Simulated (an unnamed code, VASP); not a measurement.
**Two plane-wave programs on C**

INCAR

```
PREC = Accurate
ENCUT = 520
EDIFF = 1E-6
ISMEAR = 0
SIGMA = 0.03
LREAL = F
LASPH = T
NELM = 80
ALGO = Normal
ISIF = 2
LWAVE = F
LCHARG = T
GGA = PE
IVDW = 12
LELF = T
LVHAR = T
NBANDS = 11
```

Contents of KPOINTS:

```
Automatic mesh
0
Gamma
  16 16 16
```

File POSCAR:

```
C
1.0
    0.0000000000      2.1621849493      3.4425960629
    1.2490042705      0.0000000000      3.4425960629
    1.2490042705      2.1621849493      0.0000000000
C
2
Direct
    0.1315530015      0.8684469985      0.1315530015
    0.8684469985      0.1315530015      0.8684469985
```

Input for the unnamed code:

```yaml
crystal:
  lattice:
    - [0.0, 2.1621849493, 3.4425960629]
    - [1.2490042705, 0.0, 3.4425960629]
    - [1.2490042705, 2.1621849493, 0.0]
  atoms:
    - { symbol: C, position: [0.1315530015, 0.8684469985, 0.1315530015] }
    - { symbol: C, position: [0.8684469985, 0.1315530015, 0.8684469985] }
basis:
  ecutwfc: 520.0
kpoints:
  mp_grid: { grid: [16, 16, 16] }
hamiltonian:
  xc: pbe
  pseudopotentials: { kind: paw, paw: { folder: soft_1 } }
  dispersion: d3bj
scf:
  occupations: { method: gaussian, width: 0.03 }
output:
  forces: true
  stress: true
  eigenvalues: true
```

Alike in both runs: task single point; functional PBE; dispersion D3(BJ); k mesh 16 × 16 × 16; occupations gaussian, width 0.03 eV; no spin polarisation.

```csv
,VASP,unnamed code
version,VASP 6.6.1,unnamed code
potentials or method,"VASP PAW PBE potentials, release 64 (C)","scalar-relativistic, plane waves, PAW"
plane-wave cutoff (eV),520,520
valence electrons in the cell,8,8
```

|  | VASP | unnamed code | unnamed code less VASP |
| --- | --- | --- | --- |
| gap on the k mesh at the Fermi level (eV) | none | none | - |
| rms of the force components (eV/Å) | 13.589 | 13.420 | -0.1692 |

Atom by atom the forces differ by 0.169 eV/Å (rms over components). A gap of «none» marks a metal or a gap that the smearing closes.

Time and hardware:

- unnamed code: 3.3 s of wall time on 1 thread of an AMD EPYC 9R45 (Zen 5), started by `dft run input.yaml --threads 1 --pin off --max-ram 2048MiB --backend cpu --events-out ev --progress --plain --runs-dir out`.

Each time is that of a single run on a host shared with other jobs, which can slow it. A run may also have computed things that aren't shown. The unnamed code was a development build. These times show the scale of the cost.
